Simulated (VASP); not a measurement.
# Ir (Cmce) in VASP: single point with r2SCAN

Aim: the single point of Ir with r2SCAN.

All numbers are computed with VASP 6.6.1; they aren't measurements. Logs are shortened: lines on timing, memory, paths and dates and some standing lists are left out, and cuts for length are marked.

## (1) The cell of the first run

The structure is orthorhombic, space group Cmce (No. 64). Conventional cell: a = 4.142 Å, b = 7.020 Å, c = 4.148 Å, α = 90.00°, β = 90.00°, γ = 90.00°. Ir (site symmetry m) has 7 Ir at 2.24 to 2.57 Å within 3.0 Å.

## (2) Single point, r2SCAN

POSCAR

```
Ir
1.0
    2.0711241040     -3.5101712706      0.0000000000
    2.0711241040      3.5101712706      0.0000000000
    0.0000000000      0.0000000000      4.1477581044
Ir
4
Direct
    0.1525000000      0.8475000000      0.0785000000
    0.6525000000      0.3475000000      0.4215000000
    0.8475000000      0.1525000000      0.9215000000
    0.3475000000      0.6525000000      0.5785000000
```

INCAR.step1

```
SYSTEM = Ir
PREC     = Accurate       ! precision mode
ENCUT    = 520            ! plane-wave cutoff, eV
ISMEAR   = 0              ! smearing method
SIGMA    = 0.1            ! smearing width, eV
LREAL    = .False.        ! projectors in reciprocal space
LASPH    = .True.         ! aspherical terms in the spheres
NELM     = 60             ! most SCF steps
NBANDS   = 26             ! bands
GGA      = PE             ! functional
ALGO     = Normal         ! electronic algorithm
EDIFF    = 1E-4           ! SCF threshold, eV
LWAVE    = .True.         ! write WAVECAR
LCHARG   = .False.        ! write CHGCAR
```

INCAR.step2

```
SYSTEM = Ir
PREC     = Accurate       ! precision mode
ENCUT    = 520            ! plane-wave cutoff, eV
EDIFF    = 1E-6           ! SCF threshold, eV
ISMEAR   = 0              ! smearing method
SIGMA    = 0.1            ! smearing width, eV
LREAL    = .False.        ! projectors in reciprocal space
LASPH    = .True.         ! aspherical terms in the spheres
NELM     = 60             ! most SCF steps
ALGO     = Normal         ! electronic algorithm
ISIF     = 2              ! what is computed and relaxed
LWAVE    = .False.        ! write WAVECAR
LCHARG   = .False.        ! write CHGCAR
METAGGA  = R2SCAN         ! meta-GGA
LMIXTAU  = .True.       
NBANDS   = 26             ! bands
ISTART   = 1
```

KPOINTS

```
regular mesh
0
Gamma
  6 6 4
  0 0 0
```

Potentials or basis: VASP PAW PBE potentials, release 64 (Ir).

Launch:

```
cat potpaw_PBE.64/Ir/POTCAR > POTCAR
cp INCAR.step1 INCAR
mpirun -np 1 vasp_std > vasp.out
cp INCAR.step2 INCAR
mpirun -np 1 vasp_std > vasp.out
```

OUTCAR:

```text
SYSTEM = Ir
   PREC = Accurate
   ENCUT = 520
   EDIFF = 1E-6
   ISMEAR = 0
   LREAL = .False.
   LASPH = .True.
   NELM = 60
   ISIF = 2
   METAGGA = R2SCAN
   ISTART = 1

 ion  position               nearest neighbor table
   1  0.153  0.847  0.078-   3 2.24   4 2.48   4 2.48   2 2.51   2 2.51   3 2.57   3 2.57
   2  0.653  0.347  0.422-   4 2.24   3 2.48   3 2.48   1 2.51   1 2.51   4 2.57   4 2.57
   3  0.847  0.153  0.922-   1 2.24   2 2.48   2 2.48   4 2.51   4 2.51   1 2.57   1 2.57
   4  0.347  0.653  0.578-   2 2.24   1 2.48   1 2.48   3 2.51   3 2.51   2 2.57   2 2.57

  LATTYP: Found a base centered orthorhombic cell.
 ALAT       =     4.1422482080
 B/A-ratio  =     1.6948145521
 C/A-ratio  =     1.0013301705

  Lattice vectors:

 A1 = (   2.0711241040,  -3.5101712706,   0.0000000000)
 A2 = (   2.0711241040,   3.5101712706,   0.0000000000)
 A3 = (   0.0000000000,   0.0000000000,   4.1477581044)

Analysis of symmetry for initial positions (statically):
=====================================================================
 Subroutine PRICEL returns:
 Original cell was already a primitive cell.

 Routine SETGRP: Setting up the symmetry group for a
 base centered orthorhombic supercell.

 Subroutine GETGRP returns: Found  8 space group operations
 (whereof  4 operations were pure point group operations)
 out of a pool of  8 trial point group operations.

The static configuration has the point symmetry C_2h.
 The point group associated with its full space group is D_2h.

Analysis of symmetry for dynamics (positions and initial velocities):
=====================================================================
 Subroutine PRICEL returns:
 Original cell was already a primitive cell.

 Routine SETGRP: Setting up the symmetry group for a
 base centered orthorhombic supercell.

 Subroutine GETGRP returns: Found  8 space group operations
 (whereof  4 operations were pure point group operations)
 out of a pool of  8 trial point group operations.

The dynamic configuration has the point symmetry C_2h.
 The point group associated with its full space group is D_2h.

 Subroutine INISYM returns: Found  8 space group operations
 (whereof  4 operations are pure point group operations),
 and found     1 'primitive' translations

----------------------------------------------------------------------------------------

                                     Primitive cell

  volume of cell :      60.3084

  direct lattice vectors                    reciprocal lattice vectors
     2.071124104 -3.510171271  0.000000000     0.241414795 -0.142443192  0.000000000
     2.071124104  3.510171271  0.000000000     0.241414795  0.142443192  0.000000000
     0.000000000  0.000000000  4.147758104     0.000000000  0.000000000  0.241094098

  length of vectors
     4.075641962  4.075641962  4.147758104     0.280305487  0.280305487  0.241094098

  position of ions in fractional coordinates (direct lattice)
     0.152500000  0.847500000  0.078500000
     0.652500000  0.347500000  0.421500000
     0.847500000  0.152500000  0.921500000
     0.347500000  0.652500000  0.578500000

  ion indices of the primitive-cell ions
   primitive index   ion index
                 1           1
                 2           2
                 3           3
                 4           4

----------------------------------------------------------------------------------------

 KPOINTS: regular mesh

Automatic generation of k-mesh.
 Grid dimensions read from file:
 generate k-points for:    6    6    4

 Generating k-lattice:

  Cartesian coordinates                     Fractional coordinates (reciprocal lattice)
     0.040235799 -0.023740532  0.000000000     0.166666667  0.000000000  0.000000000
     0.040235799  0.023740532  0.000000000     0.000000000  0.166666667  0.000000000
     0.000000000  0.000000000  0.060273525     0.000000000  0.000000000  0.250000000

  Length of vectors
     0.046717581  0.046717581  0.060273525

  Shift w.r.t. Gamma in fractional coordinates (k-lattice)
     0.000000000  0.000000000  0.000000000

 Subroutine IBZKPT returns following result:
 ===========================================

 Found     39 irreducible k-points:

 Following reciprocal coordinates:
            Coordinates               Weight
  0.000000  0.000000  0.000000      1.000000
  0.166667  0.000000  0.000000      4.000000
  0.333333  0.000000  0.000000      4.000000
  0.500000 -0.000000  0.000000      2.000000
  0.166667  0.166667  0.000000      2.000000
  0.333333  0.166667  0.000000      4.000000
[... 16 lines left out ...]
  0.333333  0.333333  0.250000      4.000000
  0.500000  0.333333  0.250000      8.000000
 [... further k-points ...]
   k-points           NKPTS =     39   k-points in BZ     NKDIM =     39   number of bands    NBANDS=     26
   number of dos      NEDOS =    301   number of ions     NIONS =      4
   total plane-waves  NPLWV =  28800
   dimension x,y,z NGX =    30 NGY =   30 NGZ =   32
   dimension x,y,z NGXF=    60 NGYF=   60 NGZF=   64
   ions per type =               4
   NGX,Y,Z   is equivalent  to a cutoff of  12.24, 12.24, 12.83 a.u.
   NGXF,Y,Z  is equivalent  to a cutoff of  24.47, 24.47, 25.65 a.u.
 SYSTEM =  Ir
   PREC   = accura    normal or accurate (medium, high low for compatibility)
   ISTART =      1    job   : 0-new  1-cont  2-samecut
   ICHARG =      0    charge: 1-file 2-atom 10-const
   ISPIN  =      1    spin polarized calculation?
   LNONCOLLINEAR =      F non collinear calculations
   LSORBIT =      F    spin-orbit coupling
   LASPH  =      T    aspherical Exc in radial PAW
   ENCUT  =  520.0 eV  38.22 Ry    6.18 a.u.   7.58  7.58  7.71*2*pi/ulx,y,z
   NELM   =     60;   NELMIN=  2; NELMDL=  0     # of ELM steps
   EDIFF  = 0.1E-05   stopping-criterion for ELM
   LREAL  =      F    real-space projection
   EDIFFG = 0.1E-04   stopping-criterion for IOM
   NSW    =      0    number of steps for IOM
   IBRION =     -1    ionic relax: 0-MD 1-quasi-New 2-CG
   NFREE  =      0    steps in history (QN), initial steepest desc. (CG)
   ISIF   =      2    stress and relaxation
   ISYM   =      2    0-nonsym 1-usesym 2-fastsym
   POTIM  = 0.5000    time-step for ionic-motion
   TEBEG  =    0.0;   TEEND  =   0.0 temperature during run
   PSTRESS=    0.0 pullay stress
   NELECT =      36.0000    total number of electrons
   NUPDOWN=      -1.0000    fix difference up-down
   EMIN   =  10.00;   EMAX   =-10.00  energy-range for DOS
   EFERMI =   0.00;   METHOD = LEGACY
   ISMEAR =     0;   SIGMA  =   0.10  broadening in eV -4-tet -1-fermi 0-gaus
   EFERMI_NEDOS =   21; number of points for ismear=-14 and -15
   IALGO  =     38    algorithm
   IMIX   =      4    mixing-type and parameters
     AMIX     =   0.40;   BMIX     =  1.00
     AMIX_MAG =   1.60;   BMIX_MAG =  1.00
  volume/ion in A,a.u.               =      15.08       101.75
  Fermi-wavevector in a.u.,A,eV,Ry     =   1.378425  2.604845 25.851813  1.900055
  Thomas-Fermi vector in A             =   2.503487
   LORBIT       =      0    0 simple, 1 ext, 2 COOP (PROOUT), +10 PAW based schemes
   METAGGA = R2SCAN    functional components
   LHFCALC =     F    Hartree Fock is set to
   AEXX    =    0.0000 exact exchange contribution
   IVDW    =     0    specifies the selected vdW correction
   LEPSILON=     F    determine dielectric tensor
   LRPA    =     F    only Hartree local field effects (RPA)
 non-spin polarized calculation
 Gauss-broadening in eV      SIGMA  =   0.10
  energy-cutoff  :      520.00
  volume of cell :       60.31
 maximum number of plane-waves:      1645
   NGX = 15   NGY = 15   NGZ = 15

 number of electron      35.9999999 magnetization

 Free energy of the ion-electron system (eV)
  ---------------------------------------------------
  ext. energy  EPLUGINS =         0.00000000
  ---------------------------------------------------
  free energy    TOTEN  =      -205.73614389 eV

  energy without entropy =     -205.72909999  energy(sigma->0) =     -205.73262194

 E-fermi :   9.5170     XC(G=0): -14.5205

 val. band max:        9.5165285865   @ k =  -0.3333   0.3333   0.0000
 cond. band min:       9.5851997591   @ k =  -0.3333   0.3333   0.2500
 fundamental gap:      0.0686711726
 Fermi energy:         9.5170031367

 k-point     1 :       0.0000    0.0000    0.0000
  band No.  band energies     occupation
      1      -1.5323      2.00000
      2       1.8239      2.00000
      3       1.9122      2.00000
      4       2.2988      2.00000
      5       3.1262      2.00000
      6       3.2043      2.00000
[... 18 lines left out ...]
     25      17.0872      0.00000
     26      19.7076      0.00000

 k-point     2 :       0.1667    0.0000    0.0000
  band No.  band energies     occupation
      1      -1.0596      2.00000
      2       1.5975      2.00000
      3       2.0322      2.00000
      4       2.8213      2.00000
      5       3.0645      2.00000
      6       3.4918      2.00000
[... 18 lines left out ...]
     25      15.8797      0.00000
     26      18.6322      0.00000

 k-point     3 :       0.3333    0.0000    0.0000
  band No.  band energies     occupation
      1       0.2305      2.00000
      2       1.6244      2.00000
      3       2.6186      2.00000
      4       2.6740      2.00000
      5       2.8671      2.00000
      6       3.1505      2.00000
[... 18 lines left out ...]
     25      16.2183      0.00000
     26      17.3988      0.00000

 k-point     4 :       0.5000   -0.0000    0.0000
  band No.  band energies     occupation
      1       1.7111      2.00000
      2       1.7111      2.00000
      3       2.3687      2.00000
      4       2.3687      2.00000
      5       2.7338      2.00000
      6       2.7338      2.00000
[... 18 lines left out ...]
     25      16.0658      0.00000
     26      16.0658      0.00000

 k-point     5 :       0.1667    0.1667    0.0000
  band No.  band energies     occupation
      1      -0.1831      2.00000
      2       1.5564      2.00000
      3       2.4083      2.00000
      4       2.7634      2.00000
      5       3.2220      2.00000
      6       3.2540      2.00000
[... 18 lines left out ...]
     25      17.3397      0.00000
     26      17.8829      0.00000

 k-point     6 :       0.3333    0.1667    0.0000
  band No.  band energies     occupation
      1       1.1031      2.00000
      2       1.7555      2.00000
      3       2.1793      2.00000
      4       2.4427      2.00000
      5       2.7969      2.00000
      6       2.9076      2.00000
[... 427 lines left out ...]
 k-point    21 :      -0.3333    0.1667    0.2500
  band No.  band energies     occupation
      1       0.3296      2.00000
      2       1.6992      2.00000
      3       1.9503      2.00000
      4       2.4594      2.00000
      5       2.7303      2.00000
      6       2.8859      2.00000
[... 18 lines left out ...]
     25      17.5286      0.00000
     26      18.7237      0.00000

 k-point    22 :      -0.1667    0.1667    0.2500
  band No.  band energies     occupation
      1      -0.3618      2.00000
      2       1.9178      2.00000
      3       1.9910      2.00000
      4       2.2717      2.00000
      5       2.8652      2.00000
      6       3.2047      2.00000
[... 18 lines left out ...]
     25      17.4154      0.00000
     26      20.0899      0.00000

 k-point    23 :       0.3333    0.3333    0.2500
  band No.  band energies     occupation
      1       1.3196      2.00000
      2       1.9386      2.00000
      3       2.0029      2.00000
      4       2.1024      2.00000
      5       2.2262      2.00000
      6       2.4624      2.00000
[... 18 lines left out ...]
     25      14.8891      0.00000
     26      16.1109      0.00000

 k-point    24 :       0.5000    0.3333    0.2500
  band No.  band energies     occupation
      1       1.2736      2.00000
      2       1.4843      2.00000
      3       1.9894      2.00000
      4       2.0439      2.00000
      5       2.4769      2.00000
      6       2.7084      2.00000
[... 18 lines left out ...]
     25      16.2065      0.00000
     26      17.8041      0.00000

 [... further k-points ...]

------------------------ aborting loop because EDIFF is reached ----------------------------------------

  FORCE on cell =-STRESS in cart. coord.  units (eV):
  Direction    XX          YY          ZZ          XY          YZ          ZX
  --------------------------------------------------------------------------------------
  -------------------------------------------------------------------------------------
  Total       14.1283807     23.2210963     21.1427482      0.0000000     -0.0000000      0.0000000
  in kB      375.3402369    616.9009740    561.6867431      0.0000000     -0.0000000      0.0000000
  external PRESSURE =     517.9759847 kB  Pullay stress =       0.0000000 kB

 VOLUME and BASIS-vectors are now :
 -----------------------------------------------------------------------------
  energy-cutoff  :      520.00
  volume of cell :       60.31
      direct lattice vectors                 reciprocal lattice vectors
     2.071124104 -3.510171271  0.000000000     0.241414795 -0.142443192  0.000000000
     2.071124104  3.510171271  0.000000000     0.241414795  0.142443192  0.000000000
     0.000000000  0.000000000  4.147758104     0.000000000  0.000000000  0.241094098

 POSITION                                       TOTAL-FORCE (eV/Angst)
 -----------------------------------------------------------------------------------
      2.07112      2.43957      0.32560         0.000000     -0.560893     -0.373494
      2.07112     -1.07060      1.74828         0.000000     -0.560893      0.373494
      2.07112     -2.43957      3.82216         0.000000      0.560893      0.373494
      2.07112      1.07060      2.39948         0.000000      0.560893     -0.373494
 -----------------------------------------------------------------------------------
    total drift:                               -0.000000     -0.000000     -0.000000

  FREE ENERGIE OF THE ION-ELECTRON SYSTEM (eV)
  ---------------------------------------------------
  free  energy   TOTEN  =      -205.7361438861 eV

  energy  without entropy=     -205.7290999883  energy(sigma->0) =     -205.73262194
```

Wall time 2.8 min (1 thread of AMD EPYC 7R13, shared host); peak memory 0.2 GiB.

Results:

```
Free energy            : -205.7361 eV
Pressure               : 51.8 GPa
Largest force          : 0.674 eV/Å
Band gap on the k mesh : zero (bands 18 and 19 overlap by 0.46 eV)
```

Forces on the atoms (eV/Å):
```
Ir   0.000 -0.561 -0.373
Ir   0.000 -0.561  0.373
Ir   0.000  0.561  0.373
Ir   0.000  0.561 -0.373
```

Levels at points of the mesh, in eV from the Fermi level:
```tsv
k point	band 15	band 16	band 17	band 18	band 19	band 20	band 21	band 22
(0.00, 0.00, 0.00)	-2.39	-2.34	-1.73	0.20	0.57	1.52	1.70	4.36
(0.50, 0.00, 0.00)	-1.21	-1.21	-0.92	-0.92	-0.15	-0.15	1.40	1.40
(0.50, 0.50, 0.00)	-1.91	-0.94	-0.22	-0.13	-0.09	0.69	0.82	1.64
(0.00, 0.00, 0.50)	-2.76	-2.76	-1.24	-1.24	0.78	0.78	1.23	1.23
(0.50, 0.00, 0.50)	-1.45	-1.45	-0.63	-0.63	0.40	0.40	1.57	1.57
(0.50, 0.50, 0.50)	-2.08	-2.08	-0.70	-0.70	0.66	0.66	1.47	1.47
```

Caveat: the k points lie up to 0.38 Å⁻¹ apart; the PAW data sets were made with another functional, which shifts forces and pressure a little; spin-orbit coupling is left out, which moves the levels of the heavy elements.

The gap in the log of VASP goes by the Fermi energy; the results here count the filled bands.